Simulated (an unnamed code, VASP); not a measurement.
## Two plane-wave programs on FeO

File INCAR:

```
SYSTEM = FeO
  ALGO = Normal
  EDIFF = 1E-6
  ENCUT = 600
  GGA = PE
  GGA_COMPAT = .FALSE.
  ISIF = 2
  ISMEAR = -1
  ISPIN = 2
  LASPH = .TRUE.
  LCHARG = .FALSE.
  LMAXMIX = 4
  LORBIT = 11
  LREAL = .FALSE.
  LWAVE = .FALSE.
  MAGMOM = 3.76 0.35
  NBANDS = 18
  NELM = 200
  PREC = Accurate
  SIGMA = 0.1
```

Contents of KPOINTS:

```
k-points
0
G
  6 6 6
  0 0 0
```

Contents of POSCAR:

```
FeO
1.0
    0.0000000000      2.1290000000      2.1290000000
    2.1290000000      0.0000000000      2.1290000000
    2.1290000000      2.1290000000      0.0000000000
Fe O
1 1
Direct
    0.0000000000      0.0000000000      0.0000000000
    0.5000000000      0.5000000000      0.5000000000
```

Input for the unnamed code:

```yaml
crystal:
  lattice:
    - [0, 2.129, 2.129]
    - [2.129, 0, 2.129]
    - [2.129, 2.129, 0]
  atoms:
    - { symbol: Fe, position: [0, 0, 0] }
    - { symbol: O, position: [0.5, 0.5, 0.5] }
kpoints:
  mp_grid: { grid: [6, 6, 6], shift: [0, 0, 0] }
hamiltonian:
  xc: pbe
  pseudopotentials: { kind: paw }
magnetization:
  spin_polarized: true
scf:
  occupations: { method: fermi_dirac }
```

Alike in both runs: task single point; functional PBE; k mesh 6 × 6 × 6; collinear spin.

|  | VASP | unnamed code |
| --- | --- | --- |
| version | VASP 6.6.1 | unnamed-code development build |
| potentials or method | VASP PAW PBE potentials, release 64 (Fe, O), cutoff 600 eV | PAW hard, scalar-relativistic |
| occupations | fermi-dirac, width 0.1 eV | fermi-dirac |

```csv
,VASP,unnamed code,unnamed code less VASP
net moment per atom (μB),1.99,1.99,+0.002
size of the moment on the site where the two differ most (μB),3.60,3.42,-0.176
```

Site moments also hang on the region over which each program counts them. The unnamed code's warnings: negative dielectric reading.

The k mesh is coarse, so the values compare programs but aren't converged.
